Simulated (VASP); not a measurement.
Input of a VASP 6.6.1 run:

Contents of POSCAR:

```
Co
1.0
    0.0000000000      2.4267328976      2.4267328976
    2.4267328976      0.0000000000      2.4267328976
    2.4267328976      2.4267328976      0.0000000000
Co
2
Direct
    0.1250000000      0.1250000000      0.1250000000
    0.8750000000      0.8750000000      0.8750000000
```

Contents of INCAR.step1:

```
SYSTEM = Co
ALGO = Normal
EDIFF = 1E-4
ENCUT = 520
GGA = PE
ISMEAR = -1
LASPH = .TRUE.
LCHARG = .FALSE.
LREAL = .FALSE.
LWAVE = .TRUE.
NBANDS = 16
NELM = 80
PREC = Accurate
SIGMA = 0.1
```

The input INCAR.step2:

```
SYSTEM = Co
ALGO = Normal
EDIFF = 1E-6
ENCUT = 520
ISIF = 2
ISMEAR = -1
ISTART = 1
LASPH = .TRUE.
LCHARG = .TRUE.
LELF = .TRUE.
LMIXTAU = .TRUE.
LREAL = .FALSE.
LVHAR = .TRUE.
LWAVE = .FALSE.
METAGGA = R2SCAN
NBANDS = 16
NELM = 80
PREC = Accurate
SIGMA = 0.1
```

File KPOINTS:

```
k-points
0
G
  6 6 6
  0 0 0
```

Potentials or basis: VASP PAW PBE potentials, release 64 (Co).

Run with:

```console
$ cat potpaw_PBE.64/Co/POTCAR > POTCAR
$ cp INCAR.step1 INCAR
$ mpirun -np 1 vasp_std > vasp.out
$ cp INCAR.step2 INCAR
$ mpirun -np 1 vasp_std > vasp.out
```

Predict the pressure.

-0.5 GPa.

Estimate the band gap on the k mesh.

zero (band 9 reaches 7.16 eV, above the bottom of band 10 at 6.43 eV).

Caveat: the k points lie up to 0.37 Å⁻¹ apart; the PAW data sets were made with another functional, which shifts forces and pressure a little; the run has no spin polarisation. Spin polarisation is off, so any magnetic state and its effect on volume and gap are missing.

Run time: the r2SCAN single point behind this (2 atoms in its input) needed 25 s on one MPI rank of Intel Xeon Platinum 8488C (Sapphire Rapids). The host was shared with other jobs.
